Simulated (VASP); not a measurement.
# TaW2 (Immm) in VASP: single point with PBE

Aim: the single point of TaW2 with PBE.

All numbers are computed with VASP 6.6.1; they aren't measurements. Logs are shortened: lines on timing, memory, paths and dates and some standing lists are left out, and cuts for length are marked.

## 1. The cell of the first run

The structure is orthorhombic, space group Immm (No. 71). The conventional cell has a = 2.894 Å, b = 4.093 Å, c = 8.682 Å, α = 90.00°, β = 90.00°, γ = 90.00°. Ta (site symmetry mmm) has 10 W at 2.89 Å and 2 Ta at 2.89 Å within 3.8 Å. W (site symmetry mm2) has 5 Ta at 2.89 Å and 7 W at 2.89 Å within 3.8 Å.

## 2. Single point, PBE

Contents of INCAR:

```
SYSTEM = TaW2
ALGO = Normal
EDIFF = 1E-6
ENCUT = 500
GGA = PE
GGA_COMPAT = .FALSE.
ISIF = 2
ISMEAR = 0
LASPH = .TRUE.
LCHARG = .TRUE.
LELF = .TRUE.
LREAL = .FALSE.
LVHAR = .TRUE.
LWAVE = .FALSE.
NBANDS = 26
NELM = 120
PREC = Accurate
SIGMA = 0.1
```

Contents of KPOINTS:

```
k-points
0
G
  8 8 8
  0 0 0
```

Contents of POSCAR:

```
TaW2
1.0
   -1.4469896400      2.0463523800      4.3409689200
    1.4469896400     -2.0463523800      4.3409689200
    1.4469896400      2.0463523800     -4.3409689200
Ta W
1 2
Direct
    0.0000000000      0.0000000000      0.0000000000
    0.6666666700      0.6666666700      0.0000000000
    0.3333333300      0.3333333300      0.0000000000
```

Potentials or basis: VASP PAW PBE potentials, release 64 (Ta_pv, W_sv).

On the command line:

```
> cat potpaw_PBE.64/Ta_pv/POTCAR potpaw_PBE.64/W_sv/POTCAR > POTCAR
> mpirun -np 1 vasp_std > vasp.out
```

OUTCAR:

```text
SYSTEM = TaW2
   EDIFF = 1E-6
   ENCUT = 500
   GGA = PE
   ISIF = 2
   ISMEAR = 0
   LASPH = .TRUE.
   LREAL = .FALSE.
   NELM = 120
   PREC = Accurate

 ion  position               nearest neighbor table
   1  0.000  0.000  0.000-   2 2.89   3 2.89   2 2.89   3 2.89   2 2.89   2 2.89   2 2.89   3 2.89
                             3 2.89   3 2.89
   2  0.667  0.667  0.000-   1 2.89   3 2.89   3 2.89   3 2.89   3 2.89   1 2.89   1 2.89   1 2.89
                             1 2.89   3 2.89
   3  0.333  0.333  0.000-   1 2.89   2 2.89   2 2.89   2 2.89   2 2.89   1 2.89   1 2.89   1 2.89
                             1 2.89   2 2.89

  LATTYP: Found a body centered orthorhombic cell.
 ALAT       =     2.8939792800
 B/A-ratio  =     1.4142135669
 C/A-ratio  =     3.0000000000

  Lattice vectors:

 A1 = (  -1.4469896400,   2.0463523800,   4.3409689200)
 A2 = (   1.4469896400,  -2.0463523800,   4.3409689200)
 A3 = (   1.4469896400,   2.0463523800,  -4.3409689200)

Analysis of symmetry for initial positions (statically):
=====================================================================
 Subroutine PRICEL returns:
 Original cell was already a primitive cell.

 Routine SETGRP: Setting up the symmetry group for a
 body centered orthorhombic supercell.

 Subroutine GETGRP returns: Found  8 space group operations
 (whereof  8 operations were pure point group operations)
 out of a pool of  8 trial point group operations.

The static configuration has the point symmetry D_2h.

Analysis of symmetry for dynamics (positions and initial velocities):
=====================================================================
 Subroutine PRICEL returns:
 Original cell was already a primitive cell.

 Routine SETGRP: Setting up the symmetry group for a
 body centered orthorhombic supercell.

 Subroutine GETGRP returns: Found  8 space group operations
 (whereof  8 operations were pure point group operations)
 out of a pool of  8 trial point group operations.

The dynamic configuration has the point symmetry D_2h.

 Subroutine INISYM returns: Found  8 space group operations
 (whereof  8 operations are pure point group operations),
 and found     1 'primitive' translations

----------------------------------------------------------------------------------------

                                     Primitive cell

  volume of cell :      51.4153

  direct lattice vectors                    reciprocal lattice vectors
    -1.446989640  2.046352380  4.340968920     0.000000000  0.244337195  0.115181659
     1.446989640 -2.046352380  4.340968920     0.345544976  0.000000000  0.115181659
     1.446989640  2.046352380 -4.340968920     0.345544976  0.244337195  0.000000000

  length of vectors
     5.012519152  5.012519152  5.012519152     0.270124933  0.364236386  0.423204436

  position of ions in fractional coordinates (direct lattice)
     0.000000000  0.000000000  0.000000000
     0.666666670  0.666666670  0.000000000
     0.333333330  0.333333330  0.000000000

  ion indices of the primitive-cell ions
   primitive index   ion index
                 1           1
                 2           2
                 3           3

----------------------------------------------------------------------------------------

 KPOINTS: k-points

Automatic generation of k-mesh.
 Grid dimensions read from file:
 generate k-points for:    8    8    8

 Generating k-lattice:

  Cartesian coordinates                     Fractional coordinates (reciprocal lattice)
     0.000000000  0.030542149  0.014397707     0.125000000 -0.000000000  0.000000000
     0.043193122  0.000000000  0.014397707    -0.000000000  0.125000000  0.000000000
     0.043193122  0.030542149  0.000000000     0.000000000  0.000000000  0.125000000

  Length of vectors
     0.033765617  0.045529548  0.052900555

  Shift w.r.t. Gamma in fractional coordinates (k-lattice)
     0.000000000  0.000000000  0.000000000

 Subroutine IBZKPT returns following result:
 ===========================================

 Found     95 irreducible k-points:

 Following reciprocal coordinates:
            Coordinates               Weight
  0.000000  0.000000  0.000000      1.000000
  0.125000 -0.000000  0.000000      4.000000
  0.250000 -0.000000  0.000000      4.000000
  0.375000 -0.000000  0.000000      4.000000
  0.500000 -0.000000  0.000000      2.000000
  0.000000  0.125000 -0.000000      4.000000
[... 16 lines left out ...]
  0.125000  0.375000  0.000000      8.000000
  0.250000  0.375000  0.000000      8.000000
 [... further k-points ...]
   k-points           NKPTS =     95   k-points in BZ     NKDIM =     95   number of bands    NBANDS=     26
   number of dos      NEDOS =    301   number of ions     NIONS =      3
   total plane-waves  NPLWV =  64000
   dimension x,y,z NGX =    40 NGY =   40 NGZ =   40
   dimension x,y,z NGXF=    80 NGYF=   80 NGZF=   80
   ions per type =               1   2
   NGX,Y,Z   is equivalent  to a cutoff of  13.27, 13.27, 13.27 a.u.
   NGXF,Y,Z  is equivalent  to a cutoff of  26.53, 26.53, 26.53 a.u.
 SYSTEM =  TaW2
   PREC   = accura    normal or accurate (medium, high low for compatibility)
   ISTART =      0    job   : 0-new  1-cont  2-samecut
   ICHARG =      2    charge: 1-file 2-atom 10-const
   ISPIN  =      1    spin polarized calculation?
   LNONCOLLINEAR =      F non collinear calculations
   LSORBIT =      F    spin-orbit coupling
   LASPH  =      T    aspherical Exc in radial PAW
   ENCUT  =  500.0 eV  36.75 Ry    6.06 a.u.   9.14  9.14  9.14*2*pi/ulx,y,z
   NELM   =    120;   NELMIN=  2; NELMDL= -5     # of ELM steps
   EDIFF  = 0.1E-05   stopping-criterion for ELM
   LREAL  =      F    real-space projection
   EDIFFG = 0.1E-04   stopping-criterion for IOM
   NSW    =      0    number of steps for IOM
   IBRION =     -1    ionic relax: 0-MD 1-quasi-New 2-CG
   NFREE  =      0    steps in history (QN), initial steepest desc. (CG)
   ISIF   =      2    stress and relaxation
   ISYM   =      2    0-nonsym 1-usesym 2-fastsym
   POTIM  = 0.5000    time-step for ionic-motion
   TEBEG  =    0.0;   TEEND  =   0.0 temperature during run
   PSTRESS=    0.0 pullay stress
   NELECT =      39.0000    total number of electrons
   NUPDOWN=      -1.0000    fix difference up-down
   EMIN   =  10.00;   EMAX   =-10.00  energy-range for DOS
   EFERMI =   0.00;   METHOD = LEGACY
   ISMEAR =     0;   SIGMA  =   0.10  broadening in eV -4-tet -1-fermi 0-gaus
   EFERMI_NEDOS =   21; number of points for ismear=-14 and -15
   IALGO  =     38    algorithm
   IMIX   =      4    mixing-type and parameters
     AMIX     =   0.40;   BMIX     =  1.00
     AMIX_MAG =   1.60;   BMIX_MAG =  1.00
  volume/ion in A,a.u.               =      17.14       115.66
  Fermi-wavevector in a.u.,A,eV,Ry     =   1.493020  2.821398 30.328852  2.229108
  Thomas-Fermi vector in A             =   2.605473
   LORBIT       =      0    0 simple, 1 ext, 2 COOP (PROOUT), +10 PAW based schemes
   GGA     = PE    functional components
   LHFCALC =     F    Hartree Fock is set to
   AEXX    =    0.0000 exact exchange contribution
   IVDW    =     0    specifies the selected vdW correction
   LEPSILON=     F    determine dielectric tensor
   LRPA    =     F    only Hartree local field effects (RPA)
 non-spin polarized calculation
 Gauss-broadening in eV      SIGMA  =   0.10
  energy-cutoff  :      500.00
  volume of cell :       51.42
 maximum number of plane-waves:      1326
 NGX is ok and might be reduce to    40

 number of electron      39.0000001 magnetization

 Free energy of the ion-electron system (eV)
  ---------------------------------------------------
  ext. energy  EPLUGINS =         0.00000000
  ---------------------------------------------------
  free energy    TOTEN  =       -36.44851152 eV

  energy without entropy =      -36.42472601  energy(sigma->0) =      -36.43661877

 E-fermi :   8.7612     XC(G=0): -13.0898

 val. band max:        8.7522499953   @ k =   0.3750   0.2500   0.1250
 cond. band min:       8.7618965066   @ k =  -0.3750   0.5000   0.3750
 fundamental gap:      0.0096465113
 Fermi energy:         8.7612424029

 k-point     1 :       0.0000    0.0000    0.0000
  band No.  band energies     occupation
      1     -64.9539      2.00000
      2     -64.8813      2.00000
      3     -29.3724      2.00000
      4     -29.3480      2.00000
      5     -28.9595      2.00000
      6     -28.9397      2.00000
[... 18 lines left out ...]
     25      11.9741      0.00000
     26      12.4020      0.00000

 k-point     2 :       0.1250   -0.0000    0.0000
  band No.  band energies     occupation
      1     -64.9513      2.00000
      2     -64.8839      2.00000
      3     -29.3843      2.00000
      4     -29.3541      2.00000
      5     -28.9486      2.00000
      6     -28.9325      2.00000
[... 18 lines left out ...]
     25      11.7308      0.00000
     26      12.9351      0.00000

 k-point     3 :       0.2500   -0.0000    0.0000
  band No.  band energies     occupation
      1     -64.9439      2.00000
      2     -64.8914      2.00000
      3     -29.4171      2.00000
      4     -29.3490      2.00000
      5     -28.9502      2.00000
      6     -28.9055      2.00000
[... 18 lines left out ...]
     25      11.7834      0.00000
     26      13.5058      0.00000

 k-point     4 :       0.3750   -0.0000    0.0000
  band No.  band energies     occupation
      1     -64.9332      2.00000
      2     -64.9021      2.00000
      3     -29.4482      2.00000
      4     -29.3221      2.00000
      5     -28.9792      2.00000
      6     -28.8779      2.00000
[... 18 lines left out ...]
     25      12.1736      0.00000
     26      13.4533      0.00000

 k-point     5 :       0.5000   -0.0000    0.0000
  band No.  band energies     occupation
      1     -64.9251      2.00000
      2     -64.9103      2.00000
      3     -29.4604      2.00000
      4     -29.3027      2.00000
      5     -29.0004      2.00000
      6     -28.8673      2.00000
[... 18 lines left out ...]
     25      12.0573      0.00000
     26      12.6095      0.00000

 k-point     6 :       0.0000    0.1250   -0.0000
  band No.  band energies     occupation
      1     -64.9471      2.00000
      2     -64.8796      2.00000
      3     -29.3612      2.00000
      4     -29.3246      2.00000
      5     -29.0401      2.00000
      6     -28.9419      2.00000
[... 427 lines left out ...]
 k-point    21 :      -0.1250    0.2500   -0.0000
  band No.  band energies     occupation
      1     -64.9290      2.00000
      2     -64.8772      2.00000
      3     -29.3590      2.00000
      4     -29.2704      2.00000
      5     -29.1925      2.00000
      6     -29.0468      2.00000
[... 18 lines left out ...]
     25      12.0415      0.00000
     26      13.7872      0.00000

 k-point    22 :      -0.0000    0.3750    0.0000
  band No.  band energies     occupation
      1     -64.9083      2.00000
      2     -64.8774      2.00000
      3     -29.4125      2.00000
      4     -29.3627      2.00000
      5     -29.1684      2.00000
      6     -29.1295      2.00000
[... 18 lines left out ...]
     25      13.7390      0.00000
     26      13.8326      0.00000

 k-point    23 :       0.1250    0.3750    0.0000
  band No.  band energies     occupation
      1     -64.9055      2.00000
      2     -64.8802      2.00000
      3     -29.4142      2.00000
      4     -29.3679      2.00000
      5     -29.1988      2.00000
      6     -29.1044      2.00000
[... 18 lines left out ...]
     25      13.4717      0.00000
     26      13.6498      0.00000

 k-point    24 :       0.2500    0.3750    0.0000
  band No.  band energies     occupation
      1     -64.9012      2.00000
      2     -64.8844      2.00000
      3     -29.4236      2.00000
      4     -29.3808      2.00000
      5     -29.2435      2.00000
      6     -29.0613      2.00000
[... 18 lines left out ...]
     25      13.5558      0.00000
     26      13.9530      0.00000

 [... further k-points ...]

------------------------ aborting loop because EDIFF is reached ----------------------------------------

  FORCE on cell =-STRESS in cart. coord.  units (eV):
  Direction    XX          YY          ZZ          XY          YZ          ZX
  --------------------------------------------------------------------------------------
  -------------------------------------------------------------------------------------
  Total        1.2282882      0.2670382     -0.2694367      0.0000000      0.0000000      0.0000000
  in kB       38.2752770      8.3213058     -8.3960452      0.0000000      0.0000000      0.0000000
  external PRESSURE =      12.7335125 kB  Pullay stress =       0.0000000 kB

 VOLUME and BASIS-vectors are now :
 -----------------------------------------------------------------------------
  energy-cutoff  :      500.00
  volume of cell :       51.42
      direct lattice vectors                 reciprocal lattice vectors
    -1.446989640  2.046352380  4.340968920     0.000000000  0.244337195  0.115181659
     1.446989640 -2.046352380  4.340968920     0.345544976  0.000000000  0.115181659
     1.446989640  2.046352380 -4.340968920     0.345544976  0.244337195  0.000000000

 POSITION                                       TOTAL-FORCE (eV/Angst)
 -----------------------------------------------------------------------------------
      0.00000      0.00000      0.00000         0.000000     -0.000000     -0.000000
      0.00000      0.00000      5.78796         0.000000      0.000000      0.350790
      0.00000      0.00000      2.89398        -0.000000      0.000000     -0.350790
 -----------------------------------------------------------------------------------
    total drift:                               -0.000000     -0.000000      0.000000

  FREE ENERGIE OF THE ION-ELECTRON SYSTEM (eV)
  ---------------------------------------------------
  free  energy   TOTEN  =       -36.4485115239 eV

  energy  without entropy=      -36.4247260062  energy(sigma->0) =      -36.43661877
```

It took 5.3 min on 1 thread of Intel Xeon 8481C, shared host; peak memory 0.31 GiB.

What came out:

- Free energy: -36.4485 eV
- Pressure: 1.3 GPa
- Largest force: 0.351 eV/Å
- Band gap on the k mesh: zero (an odd number of electrons rules out a gap without spin polarisation)

Forces in eV/Å, atoms in the order of the input:
```
Ta   0.000  0.000  0.000
W    0.000  0.000  0.351
W    0.000  0.000 -0.351
```

Stress tensor (GPa, compression positive):
```
 3.83  0.00  0.00
 0.00  0.83  0.00
 0.00  0.00 -0.84
```

Caveat: spin-orbit coupling is left out, which moves the levels of the heavy elements.
